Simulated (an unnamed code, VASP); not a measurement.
# Two plane-wave programs on Be3CdO4

```
Be Cd O
1.0
    -2.88796    2.88796    2.88796
     2.88796   -2.88796    2.88796
     2.88796    2.88796   -2.88796
Be Cd O
3 1 4
Direct
  0.00000 0.50000 0.50000
  0.50000 0.00000 0.50000
  0.50000 0.50000 0.00000
  0.00000 0.00000 0.00000
  0.50000 0.50000 0.50000
  0.00000 0.00000 0.50000
  0.00000 0.50000 0.00000
  0.50000 0.00000 0.00000
```

Alike in both runs: task relaxation of cell and atoms; functional PBE; k mesh 3 × 3 × 3; occupations gaussian, width 0.15 eV; no spin polarisation.

|  | VASP | unnamed code |
| --- | --- | --- |
| version | VASP 6.6.1 | unnamed code |
| potentials or method | VASP PAW PBE potentials, release 64 (Be, Cd, O), cutoff 600 eV | scalar-relativistic, plane waves, PAW |
| valence electrons in the cell | 42 | 50 |

|  | VASP | unnamed code | unnamed code less VASP |
| --- | --- | --- | --- |
| gap on the k mesh at the Fermi level, each at its own relaxed structure (eV) | 0.30 | 0.34 | +0.040 |
| relaxed volume (Å³/atom) | 8.74 | 8.69 | -0.048 |
| relaxed cell length with the largest relative difference (Å) | 4.494 | 4.486 | -0.0082 |

VASP's potentials hold 42 valence electrons a cell and the unnamed code's 50, so a difference there can come from the potentials and not from the codes.

The k mesh is coarse, so the values compare programs but aren't converged. Noted on VASP's run: the volume moved by over 15 %.

Cost of the runs:

- unnamed code: 3.9 s of wall time on 1 thread of an Intel Xeon 6975P-C (Granite Rapids), started by `dft run input.yaml --threads 1 --pin off --max-ram 2560MiB --backend cpu --events-out ev --progress --plain --runs-dir out`.

Each time is that of a single run on a host shared with other jobs, which can slow it. The unnamed code's time covers its whole relaxation, of 6 steps. The unnamed code was a development build. These times show the scale of the cost.
